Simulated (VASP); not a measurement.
# CsZnSbO3 (P-6m2) in VASP: notebook, part 2 of 2

VASP 6.6.1. The steps go on from the part before.

### 3 Single point, PBE

The input, INCAR:

```
PREC = Accurate
ENCUT = 600
EDIFF = 1E-6
ISMEAR = 0
SIGMA = 0.15
LREAL = False
LASPH = True
NELM = 120
ALGO = Normal
ISIF = 2
LWAVE = False
LCHARG = True
GGA = PE
LELF = True
LVHAR = True
NBANDS = 31
GGA_COMPAT = False
```

The input, KPOINTS:

```
Automatic mesh
0
Gamma
  3 3 3
```

The input, POSCAR:

```
CsZnSbO3
1.0
    5.9845315995      0.0000000000      0.0000000000
   -2.9922657998      5.1827563949      0.0000000000
    0.0000000000      0.0000000000      3.1161727214
Cs Zn Sb O
1 1 1 3
Direct
    0.6666666667      0.3333333333      0.0000000000
    0.0000000000      0.0000000000      0.0000000000
    0.3333333333      0.6666666667      0.0000000000
    0.6771855033      0.8385927517      0.5000000000
    0.1614072483      0.8385927517      0.5000000000
    0.1614072483      0.3228144967      0.5000000000
```

Potentials or basis: VASP PAW PBE potentials, release 64 (Cs_sv, Zn, Sb, O).

On the command line:

```sh
cat potpaw_PBE.64/Cs_sv/POTCAR potpaw_PBE.64/Zn/POTCAR potpaw_PBE.64/Sb/POTCAR potpaw_PBE.64/O/POTCAR > POTCAR
mpirun -np 1 vasp_std > vasp.out
```

OUTCAR:

```text
PREC = Accurate
   ENCUT = 600
   EDIFF = 1E-6
   ISMEAR = 0
   LREAL = False
   LASPH = True
   NELM = 120
   ISIF = 2
   GGA = PE

 ion  position               nearest neighbor table
   1  0.667  0.333  0.000-   3 3.46   3 3.46   3 3.46
   2  0.000  0.000  0.000-   5 2.29   5 2.29   4 2.29   4 2.29   6 2.29   6 2.29
   3  0.333  0.667  0.000-   4 2.37   4 2.37   6 2.37   6 2.37   5 2.37   5 2.37   1 3.46   1 3.46
                             1 3.46
   4  0.677  0.839  0.500-   2 2.29   2 2.29   3 2.37   3 2.37
   5  0.161  0.839  0.500-   2 2.29   2 2.29   3 2.37   3 2.37
   6  0.161  0.323  0.500-   2 2.29   2 2.29   3 2.37   3 2.37

  LATTYP: Found a hexagonal cell.
 ALAT       =     5.9845315995
 C/A-ratio  =     0.5207045313

  Lattice vectors:

 A1 = (   5.9845315995,   0.0000000000,   0.0000000000)
 A2 = (  -2.9922657998,   5.1827563949,   0.0000000000)
 A3 = (   0.0000000000,   0.0000000000,   3.1161727214)

Analysis of symmetry for initial positions (statically):
=====================================================================
 Subroutine PRICEL returns:
 Original cell was already a primitive cell.

 Routine SETGRP: Setting up the symmetry group for a
 hexagonal supercell.

 Subroutine GETGRP returns: Found 12 space group operations
 (whereof 12 operations were pure point group operations)
 out of a pool of 24 trial point group operations.

The static configuration has the point symmetry D_3h.

Analysis of symmetry for dynamics (positions and initial velocities):
=====================================================================
 Subroutine PRICEL returns:
 Original cell was already a primitive cell.

 Routine SETGRP: Setting up the symmetry group for a
 hexagonal supercell.

 Subroutine GETGRP returns: Found 12 space group operations
 (whereof 12 operations were pure point group operations)
 out of a pool of 24 trial point group operations.

The dynamic configuration has the point symmetry D_3h.

 Subroutine INISYM returns: Found 12 space group operations
 (whereof 12 operations are pure point group operations),
 and found     1 'primitive' translations

----------------------------------------------------------------------------------------

                                     Primitive cell

  volume of cell :      96.6524

  direct lattice vectors                    reciprocal lattice vectors
     5.984531600  0.000000000  0.000000000     0.167097455  0.096473761  0.000000000
    -2.992265800  5.182756395  0.000000000     0.000000000  0.192947521  0.000000000
     0.000000000  0.000000000  3.116172721     0.000000000  0.000000000  0.320906474

  length of vectors
     5.984531600  5.984531600  3.116172721     0.192947521  0.192947521  0.320906474

  position of ions in fractional coordinates (direct lattice)
     0.666666667  0.333333333  0.000000000
     0.000000000  0.000000000  0.000000000
     0.333333333  0.666666667  0.000000000
     0.677185503  0.838592752  0.500000000
     0.161407248  0.838592752  0.500000000
     0.161407248  0.322814497  0.500000000

  ion indices of the primitive-cell ions
   primitive index   ion index
                 1           1
                 2           2
                 3           3
                 4           4
                 5           5
                 6           6

----------------------------------------------------------------------------------------

 KPOINTS: Automatic mesh

Automatic generation of k-mesh.
 Grid dimensions read from file:
 generate k-points for:    3    3    3

 Generating k-lattice:

  Cartesian coordinates                     Fractional coordinates (reciprocal lattice)
     0.055699152  0.032157920  0.000000000     0.333333333 -0.000000000  0.000000000
     0.000000000  0.064315840  0.000000000     0.000000000  0.333333333  0.000000000
     0.000000000  0.000000000  0.106968825     0.000000000  0.000000000  0.333333333

  Length of vectors
     0.064315840  0.064315840  0.106968825

  Shift w.r.t. Gamma in fractional coordinates (k-lattice)
     0.000000000  0.000000000  0.000000000

 Subroutine IBZKPT returns following result:
 ===========================================

 Found      6 irreducible k-points:

 Following reciprocal coordinates:
            Coordinates               Weight
  0.000000  0.000000  0.000000      1.000000
  0.333333  0.000000  0.000000      6.000000
  0.333333  0.333333  0.000000      2.000000
  0.000000  0.000000  0.333333      2.000000
  0.333333  0.000000  0.333333     12.000000
  0.333333  0.333333  0.333333      4.000000
   k-points           NKPTS =      6   k-points in BZ     NKDIM =      6   number of bands    NBANDS=     31
   number of dos      NEDOS =    301   number of ions     NIONS =      6
   total plane-waves  NPLWV =  64512
   dimension x,y,z NGX =    48 NGY =   48 NGZ =   28
   dimension x,y,z NGXF=    96 NGYF=   96 NGZF=   56
   ions per type =               1   1   1   3
   NGX,Y,Z   is equivalent  to a cutoff of  13.33, 13.33, 14.94 a.u.
   NGXF,Y,Z  is equivalent  to a cutoff of  26.67, 26.67, 29.88 a.u.
 SYSTEM =  unknown system
   PREC   = accura    normal or accurate (medium, high low for compatibility)
   ISTART =      0    job   : 0-new  1-cont  2-samecut
   ICHARG =      2    charge: 1-file 2-atom 10-const
   ISPIN  =      1    spin polarized calculation?
   LNONCOLLINEAR =      F non collinear calculations
   LSORBIT =      F    spin-orbit coupling
   LASPH  =      T    aspherical Exc in radial PAW
   ENCUT  =  600.0 eV  44.10 Ry    6.64 a.u.  11.95 11.95  6.22*2*pi/ulx,y,z
   NELM   =    120;   NELMIN=  2; NELMDL= -5     # of ELM steps
   EDIFF  = 0.1E-05   stopping-criterion for ELM
   LREAL  =      F    real-space projection
[... 7 lines left out ...]
   TEBEG  =    0.0;   TEEND  =   0.0 temperature during run
   PSTRESS=    0.0 pullay stress
   NELECT =      44.0000    total number of electrons
   NUPDOWN=      -1.0000    fix difference up-down
   EMIN   =  10.00;   EMAX   =-10.00  energy-range for DOS
   EFERMI =   0.00;   METHOD = LEGACY
   ISMEAR =     0;   SIGMA  =   0.15  broadening in eV -4-tet -1-fermi 0-gaus
   EFERMI_NEDOS =   21; number of points for ismear=-14 and -15
   IALGO  =     38    algorithm
   IMIX   =      4    mixing-type and parameters
     AMIX     =   0.40;   BMIX     =  1.00
     AMIX_MAG =   1.60;   BMIX_MAG =  1.00
  volume/ion in A,a.u.               =      16.11       108.71
  Fermi-wavevector in a.u.,A,eV,Ry     =   1.259375  2.379873 21.579168  1.586024
  Thomas-Fermi vector in A             =   2.392937
   LORBIT       =      0    0 simple, 1 ext, 2 COOP (PROOUT), +10 PAW based schemes
   GGA     = PE    functional components
   LHFCALC =     F    Hartree Fock is set to
   AEXX    =    0.0000 exact exchange contribution
   IVDW    =     0    specifies the selected vdW correction
   LEPSILON=     F    determine dielectric tensor
   LRPA    =     F    only Hartree local field effects (RPA)
 non-spin polarized calculation
 Gauss-broadening in eV      SIGMA  =   0.15
  energy-cutoff  :      600.00
  volume of cell :       96.65
 maximum number of plane-waves:      3237
 NGX is ok and might be reduce to    48

 number of electron      43.9999989 magnetization

 Free energy of the ion-electron system (eV)
  ---------------------------------------------------
  ext. energy  EPLUGINS =         0.00000000
  ---------------------------------------------------
  free energy    TOTEN  =       -26.42728800 eV

  energy without entropy =      -26.42728800  energy(sigma->0) =      -26.42728800

 E-fermi :   5.1520     XC(G=0): -10.5357

 val. band max:        4.4814590310   @ k =   0.3333   0.3333   0.3333
 cond. band min:       5.8322982432   @ k =   0.3333   0.0000   0.0000
 fundamental gap:      1.3508392121
 Fermi energy:         5.1520375990

 k-point     1 :       0.0000    0.0000    0.0000
  band No.  band energies     occupation
      1     -17.7881      2.00000
      2     -13.4957      2.00000
      3     -12.5124      2.00000
      4     -12.5124      2.00000
      5      -4.8946      2.00000
      6      -4.8584      2.00000
[... 193 lines left out ...]
     30      11.3983      0.00000
     31      12.3006      0.00000

------------------------ aborting loop because EDIFF is reached ----------------------------------------

  FORCE on cell =-STRESS in cart. coord.  units (eV):
  Direction    XX          YY          ZZ          XY          YZ          ZX
  --------------------------------------------------------------------------------------
  -------------------------------------------------------------------------------------
  Total       -0.1360254     -0.1360254     -0.3413888      0.0000000     -0.0000000      0.0000000
  in kB       -2.2548530     -2.2548530     -5.6590994      0.0000000     -0.0000000      0.0000000
  external PRESSURE =      -3.3896018 kB  Pullay stress =       0.0000000 kB

 VOLUME and BASIS-vectors are now :
 -----------------------------------------------------------------------------
  energy-cutoff  :      600.00
  volume of cell :       96.65
      direct lattice vectors                 reciprocal lattice vectors
     5.984531600  0.000000000  0.000000000     0.167097455  0.096473761  0.000000000
    -2.992265800  5.182756395  0.000000000     0.000000000  0.192947521  0.000000000
     0.000000000  0.000000000  3.116172721     0.000000000  0.000000000  0.320906474

 POSITION                                       TOTAL-FORCE (eV/Angst)
 -----------------------------------------------------------------------------------
      2.99227      1.72759      0.00000        -0.000000     -0.000000      0.000000
      0.00000      0.00000      0.00000        -0.000000     -0.000000      0.000000
     -0.00000      3.45517      0.00000        -0.000000     -0.000000      0.000000
      1.54335      4.34622      1.55809        -0.059388     -0.034288     -0.000000
     -1.54335      4.34622      1.55809         0.059388     -0.034288     -0.000000
     -0.00000      1.67307      1.55809        -0.000000      0.068575     -0.000000
 -----------------------------------------------------------------------------------
    total drift:                                0.000001     -0.000001     -0.000000

  FREE ENERGIE OF THE ION-ELECTRON SYSTEM (eV)
  ---------------------------------------------------
  free  energy   TOTEN  =       -26.4272880032 eV

  energy  without entropy=      -26.4272880032  energy(sigma->0) =      -26.42728800
```

Run time: 38 s. Hardware: 1 thread of Intel Xeon 8481C, shared host; peak memory 0.25 GiB.

What came out:

```yaml
Free_energy: -26.4273 eV
Pressure: -0.3 GPa
Largest_force: 0.069 eV/Å
Band_gap_on_the_k_mesh: 1.35 eV (least direct gap 1.63 eV)
```

Forces on the atoms (eV/Å):
```
Cs   0.000  0.000  0.000
Zn   0.000  0.000  0.000
Sb   0.000  0.000  0.000
O   -0.059 -0.034  0.000
O    0.059 -0.034  0.000
O    0.000  0.069  0.000
```

Caveat: the k points lie up to 0.67 Å⁻¹ apart; spin-orbit coupling is left out, which moves the levels of the heavy elements.
